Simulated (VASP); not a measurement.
Input of a VASP 6.6.1 run:

The input INCAR:

```
PREC     = Accurate       # precision mode
ENCUT    = 520            # plane-wave cutoff, eV
EDIFF    = 1E-6           # SCF threshold, eV
ISMEAR   = 0              # smearing method
SIGMA    = 0.1            # smearing width, eV
LREAL    = False          # projectors in reciprocal space
LASPH    = True           # aspherical terms in the spheres
NELM     = 100            # most SCF steps
ALGO     = Fast           # electronic algorithm
ISIF     = 2              # what is computed and relaxed
LWAVE    = False          # write WAVECAR
LCHARG   = False          # write CHGCAR
GGA      = PE             # functional
NBANDS   = 24             # bands
```

The input KPOINTS:

```
Automatic mesh
0
Gamma
  6 6 6
```

The input POSCAR:

```
Cr2Ni
1.0
    4.0585469327      0.0000000000      0.0000000000
   -2.0292734664      3.5148047461      0.0000000000
    0.0000000000      0.0000000000      2.3967897365
Cr Ni
2 1
Direct
    0.3333333333      0.6666666667      0.5000000000
    0.6666666667      0.3333333333      0.5000000000
    0.0000000000      0.0000000000      0.0000000000
```

Potentials or basis: VASP PAW PBE potentials, release 64 (Cr_pv, Ni).

Launch:

```sh
$ cat potpaw_PBE.64/Cr_pv/POTCAR potpaw_PBE.64/Ni/POTCAR > POTCAR
$ mpirun -np 1 vasp_std > vasp.out
```

Question: Estimate the band gap on the k mesh.

Answer: Zero (band 17 reaches 10.63 eV, above the bottom of band 18 at 9.76 eV).

Question: Predict the pressure.

Answer: -0.1 GPa.

Stress tensor (GPa, compression positive):
```
 0.00  0.00  0.00
 0.00  0.00  0.00
 0.00  0.00 -0.28
```

Caveat: the k points lie up to 0.44 Å⁻¹ apart; the run has no spin polarisation. Spin polarisation is off, so any magnetic state and its effect on volume and gap are missing.

The PBE single point behind this (3 atoms in its input) took 40 s of wall time on one MPI rank of Intel Xeon Platinum 8375C (Ice Lake). The host was shared with other jobs, which can slow a run.
